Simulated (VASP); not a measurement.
# TiZn7F16 (Immm) in VASP: single point with PBEsol

Aim: the single point of TiZn7F16 with PBEsol.

Program: VASP 6.6.1. These are calculated values, not measurements. Logs are shortened: lines on timing, memory, paths and dates and some standing lists are left out, and cuts for length are marked.

### 1 The cell of the first run

Symmetry: Immm, No. 71, orthorhombic system. Conventional cell: a = 6.652 Å, b = 6.652 Å, c = 12.534 Å, α = 90.00°, β = 90.00°, γ = 90.00°. Ti (site symmetry mmm) has 6 F at 2.06 to 2.12 Å within 2.7 Å. Zn (site symmetry mm2) has 6 F at 2.01 to 2.03 Å within 2.7 Å. Zn (site symmetry mmm) has 6 F at 2.03 Å within 2.7 Å. Zn (site symmetry mm2) has 6 F at 2.02 to 2.03 Å within 2.7 Å. Within 2.6 Å of Zn (site symmetry mm2) lie 6 F at 2.00 to 2.04 Å. Within 2.7 Å of F (site symmetry m2m) lie 2 Zn at 2.03 Å and 1 Ti at 2.06 Å and 1 F at 2.53 Å. Within 2.7 Å of F (site symmetry m) lie 3 Zn at 2.01 to 2.04 Å and 1 F at 2.62 Å. Within 2.7 Å of F (site symmetry m2m) lie 3 Zn at 2.03 to 2.04 Å and 1 F at 2.60 Å.

### 2 Single point, PBEsol

File INCAR:

```
PREC     = Accurate       # precision mode
ENCUT    = 520            # plane-wave cutoff, eV
EDIFF    = 1E-6           # SCF threshold, eV
ISMEAR   = 0              # smearing method
SIGMA    = 0.05           # smearing width, eV
LREAL    = Auto         
LASPH    = True           # aspherical terms in the spheres
NELM     = 60             # most SCF steps
ALGO     = Normal         # electronic algorithm
ISIF     = 2              # what is computed and relaxed
LWAVE    = False          # write WAVECAR
LCHARG   = False          # write CHGCAR
GGA      = PS             # functional
NBANDS   = 122            # bands
LUSENCCL = False
```

File KPOINTS:

```
regular mesh
0
Gamma
  4 4 4
```

File POSCAR:

```
TiZn7F16
1.0
    9.4076000000      0.0000000000      0.0000000000
    4.7038000000      4.7038000000      0.0000000000
    4.7038000000      0.0000000000      6.2672000000
Ti Zn F
1 7 16
Direct
    0.0000000000      1.0000000000      0.0000000000
    0.2535504002      1.0000000000      0.4928991996
    0.5000000000      1.0000000000      0.0000000000
    0.7464495998      1.0000000000      0.5071008004
    0.8732584312      0.5000000000      0.2534831376
    0.1267415688      0.5000000000      0.7465168624
    0.3741261370      0.5000000000      0.2517477261
    0.6258738630      0.5000000000      0.7482522739
    0.0000000000      0.3099229135      0.0000000000
    0.2495789467      0.3027659887      0.5008421065
    0.5000000000      0.3046677614      0.0000000000
    0.7504210533      0.3027659887      0.4991578935
    0.5737810634      0.8029502120      0.2465374492
    0.8203185126      0.8029502120      0.7534625508
    0.0683573193      0.7997046902      0.2638759809
    0.3322333002      0.7997046902      0.7361240191
    0.0000000000      0.6900770865      0.0000000000
    0.2495789467      0.6972340113      0.5008421065
    0.5000000000      0.6953322386      0.0000000000
    0.7504210533      0.6972340113      0.4991578935
    0.1796814874      0.1970497880      0.2465374492
    0.4262189366      0.1970497880      0.7534625508
    0.6677666998      0.2002953098      0.2638759809
    0.9316426807      0.2002953098      0.7361240191
```

Potentials or basis: VASP PAW PBE potentials, release 64 (Ti_sv, Zn, F).

Started as:

```sh
$ cat potpaw_PBE.64/Ti_sv/POTCAR potpaw_PBE.64/Zn/POTCAR potpaw_PBE.64/F/POTCAR > POTCAR
$ mpirun -np 1 vasp_std > vasp.out
```

OUTCAR:

```text
PREC = Accurate
   ENCUT = 520
   EDIFF = 1E-6
   ISMEAR = 0
   LREAL = Auto
   LASPH = True
   NELM = 60
   ISIF = 2
   GGA = PS

 ion  position               nearest neighbor table
   1  0.000  0.000  0.000-   9 2.06  17 2.06  15 2.12  24 2.12  23 2.12  16 2.12
   2  0.254  0.000  0.493-  10 2.01  18 2.01  24 2.02  16 2.02  21 2.03  13 2.03
   3  0.500  0.000  0.000-  13 2.03  14 2.03  21 2.03  22 2.03  11 2.03  19 2.03
   4  0.746  0.000  0.507-  20 2.01  12 2.01  15 2.02  23 2.02  14 2.03  22 2.03
   5  0.873  0.500  0.253-  13 2.02  21 2.02  12 2.02  20 2.02   9 2.03  17 2.03
   6  0.127  0.500  0.747-  14 2.02  22 2.02  18 2.02  10 2.02   9 2.03  17 2.03
   7  0.374  0.500  0.252-  23 2.00  15 2.00  18 2.04  10 2.04  19 2.04  11 2.04
   8  0.626  0.500  0.748-  16 2.00  24 2.00  12 2.04  20 2.04  11 2.04  19 2.04
   9  0.000  0.310  0.000-   5 2.03   6 2.03   1 2.06
  10  0.250  0.303  0.501-   2 2.01   6 2.02   7 2.04
  11  0.500  0.305  0.000-   3 2.03   8 2.04   7 2.04
  12  0.750  0.303  0.499-   4 2.01   5 2.02   8 2.04
  13  0.574  0.803  0.247-   5 2.02   2 2.03   3 2.03
  14  0.820  0.803  0.753-   6 2.02   4 2.03   3 2.03
[... 8 lines left out ...]
  23  0.668  0.200  0.264-   7 2.00   4 2.02   1 2.12
  24  0.932  0.200  0.736-   8 2.00   2 2.02   1 2.12

  LATTYP: Found a body centered tetragonal cell.
 ALAT       =     6.6521777547
 C/A-ratio  =     1.8842551210

  Lattice vectors:

 A1 = (   0.0000000000,  -4.7038000000,  -6.2672000000)
 A2 = (   0.0000000000,   4.7038000000,  -6.2672000000)
 A3 = (   4.7038000000,   0.0000000000,   6.2672000000)

Analysis of symmetry for initial positions (statically):
=====================================================================
 Subroutine PRICEL returns:
 Original cell was already a primitive cell.

 Routine SETGRP: Setting up the symmetry group for a
 body centered tetragonal supercell.

 Subroutine GETGRP returns: Found  8 space group operations
 (whereof  8 operations were pure point group operations)
 out of a pool of 16 trial point group operations.

The static configuration has the point symmetry D_2h.

Analysis of symmetry for dynamics (positions and initial velocities):
=====================================================================
 Subroutine PRICEL returns:
 Original cell was already a primitive cell.

 Routine SETGRP: Setting up the symmetry group for a
 body centered tetragonal supercell.

 Subroutine GETGRP returns: Found  8 space group operations
 (whereof  8 operations were pure point group operations)
 out of a pool of 16 trial point group operations.

The dynamic configuration has the point symmetry D_2h.

 Subroutine INISYM returns: Found  8 space group operations
[... 143 lines left out ...]
   TEBEG  =    0.0;   TEEND  =   0.0 temperature during run
   PSTRESS=    0.0 pullay stress
   NELECT =     208.0000    total number of electrons
   NUPDOWN=      -1.0000    fix difference up-down
   EMIN   =  10.00;   EMAX   =-10.00  energy-range for DOS
   EFERMI =   0.00;   METHOD = LEGACY
   ISMEAR =     0;   SIGMA  =   0.05  broadening in eV -4-tet -1-fermi 0-gaus
   EFERMI_NEDOS =   21; number of points for ismear=-14 and -15
   IALGO  =     38    algorithm
   IMIX   =      4    mixing-type and parameters
     AMIX     =   0.40;   BMIX     =  1.00
     AMIX_MAG =   1.60;   BMIX_MAG =  1.00
  volume/ion in A,a.u.               =      11.56        77.98
  Fermi-wavevector in a.u.,A,eV,Ry     =   1.487404  2.810785 30.101119  2.212370
  Thomas-Fermi vector in A             =   2.600569
   LORBIT       =      0    0 simple, 1 ext, 2 COOP (PROOUT), +10 PAW based schemes
   GGA     = PS    functional components
   LHFCALC =     F    Hartree Fock is set to
   AEXX    =    0.0000 exact exchange contribution
   IVDW    =     0    specifies the selected vdW correction
   LEPSILON=     F    determine dielectric tensor
   LRPA    =     F    only Hartree local field effects (RPA)
 non-spin polarized calculation
 Gauss-broadening in eV      SIGMA  =   0.05
  energy-cutoff  :      520.00
  volume of cell :      277.33
 maximum number of plane-waves:      7495
 NGX is ok and might be reduce to    70

 number of electron     208.0000021 magnetization

 Free energy of the ion-electron system (eV)
  ---------------------------------------------------
  ext. energy  EPLUGINS =         0.00000000
  ---------------------------------------------------
  free energy    TOTEN  =      -106.09571203 eV

  energy without entropy =     -106.04011678  energy(sigma->0) =     -106.06791441

 E-fermi :   3.7982     XC(G=0): -10.6176

 val. band max:        3.7972835613   @ k =   0.0000   0.0000   0.2500
 cond. band min:       3.7994552139   @ k =   0.5000  -0.2500   0.2500
 fundamental gap:      0.0021716526
 Fermi energy:         3.7982038268

 k-point     1 :       0.0000    0.0000    0.0000
  band No.  band energies     occupation
      1     -54.6955      2.00000
      2     -31.3623      2.00000
      3     -31.0388      2.00000
      4     -31.0100      2.00000
      5     -22.7935      2.00000
      6     -22.5061      2.00000
[... 2131 lines left out ...]
    115       8.1715      0.00000
    116       8.4112      0.00000
 [bands above 116 left out]

------------------------ aborting loop because EDIFF is reached ----------------------------------------

  FORCE on cell =-STRESS in cart. coord.  units (eV):
  Direction    XX          YY          ZZ          XY          YZ          ZX
  --------------------------------------------------------------------------------------
  -------------------------------------------------------------------------------------
  Total        4.8351343      4.8351343      6.5546444     -0.5852299      0.0000000      0.0000000
  in kB       27.9330190     27.9330190     37.8667883     -3.3809274      0.0000000      0.0000000
  external PRESSURE =      31.2442754 kB  Pullay stress =       0.0000000 kB

 VOLUME and BASIS-vectors are now :
 -----------------------------------------------------------------------------
  energy-cutoff  :      520.00
  volume of cell :      277.33
      direct lattice vectors                 reciprocal lattice vectors
     9.407600000  0.000000000  0.000000000     0.106297036 -0.106297036 -0.079780444
     4.703800000  4.703800000  0.000000000     0.000000000  0.212594073  0.000000000
     4.703800000  0.000000000  6.267200000     0.000000000  0.000000000  0.159560888

 POSITION                                       TOTAL-FORCE (eV/Angst)
 -----------------------------------------------------------------------------------
      0.00000      0.00000      0.00000        -0.000000      0.000000      0.000000
      4.70380      0.00000      3.08910        -0.000000      0.000000     -0.378647
      4.70380      0.00000      0.00000        -0.000000      0.000000      0.000000
      9.40760      0.00000      3.17810         0.000000      0.000000      0.378647
     11.75950      2.35190      1.58863        -0.000000      0.000000      0.352515
      7.05570      2.35190      4.67857         0.000000      0.000000     -0.352515
[... 16 lines left out ...]
      8.46545      0.94215      1.65376         0.458917     -0.458917     -0.804484
     13.16925      0.94215      4.61344         0.458917     -0.458917      0.804484
 -----------------------------------------------------------------------------------
    total drift:                                0.000000      0.000000      0.000000

  FREE ENERGIE OF THE ION-ELECTRON SYSTEM (eV)
  ---------------------------------------------------
  free  energy   TOTEN  =      -106.0957120324 eV

  energy  without entropy=     -106.0401167814  energy(sigma->0) =     -106.06791441
```

OSZICAR:

```text
N       E                     dE             d eps       ncg     rms          rms(c)
[... 23 lines left out ...]
DAV:  24    -0.106095744556E+03    0.38367E-04   -0.34640E-05  2996   0.961E-03    0.145E-01
DAV:  25    -0.106095735721E+03    0.88353E-05   -0.10303E-05  2828   0.452E-03    0.868E-02
DAV:  26    -0.106095726158E+03    0.95627E-05   -0.17823E-06  2602   0.413E-03    0.986E-02
DAV:  27    -0.106095723495E+03    0.26634E-05   -0.10656E-06  2364   0.205E-03    0.832E-02
DAV:  28    -0.106095718410E+03    0.50842E-05   -0.11836E-07  2332   0.328E-03    0.748E-02
DAV:  29    -0.106095714578E+03    0.38319E-05   -0.28555E-07  2334   0.245E-03    0.635E-02
DAV:  30    -0.106095711872E+03    0.27063E-05   -0.13942E-07  2286   0.202E-03    0.567E-02
DAV:  31    -0.106095712032E+03   -0.16023E-06   -0.63166E-08  2294   0.110E-03
   1 F= -.10609571E+03 E0= -.10606791E+03  d E =-.555953E-01
```

Run time: 13 min. Hardware: 1 × NVIDIA H100 80GB with 1 thread of AMD EPYC 7R13 (Zen 3), shared host; peak memory 1.7 GiB.

Results:

- Free energy: -106.0957 eV
- Pressure: 3.1 GPa
- Largest force: 1.164 eV/Å
- Band gap on the k mesh: zero (bands 104 and 105 overlap by 0.02 eV)

Forces in eV/Å, atoms in the order of the input:
```
Ti   0.000  0.000  0.000
Zn   0.000  0.000 -0.379
Zn   0.000  0.000  0.000
Zn   0.000  0.000  0.379
Zn   0.000  0.000  0.353
Zn   0.000  0.000 -0.353
Zn   0.000  0.000 -0.052
Zn   0.000  0.000  0.052
F   -0.823 -0.823  0.000
F   -0.032 -0.032  0.000
F    0.033  0.033  0.000
F   -0.032 -0.032  0.000
F    0.114 -0.114  0.003
F    0.114 -0.114 -0.003
F   -0.459  0.459 -0.804
F   -0.459  0.459  0.804
F    0.823  0.823  0.000
F    0.032  0.032  0.000
F   -0.033 -0.033  0.000
F    0.032  0.032  0.000
F   -0.114  0.114  0.003
F   -0.114  0.114 -0.003
F    0.459 -0.459 -0.804
F    0.459 -0.459  0.804
```

Caveat: the cell stands under pressure; the PAW data sets were made with another functional, which shifts forces and pressure a little; semilocal functionals often make such compounds metallic where correlation or magnetic order opens a gap, which also shifts bond lengths.
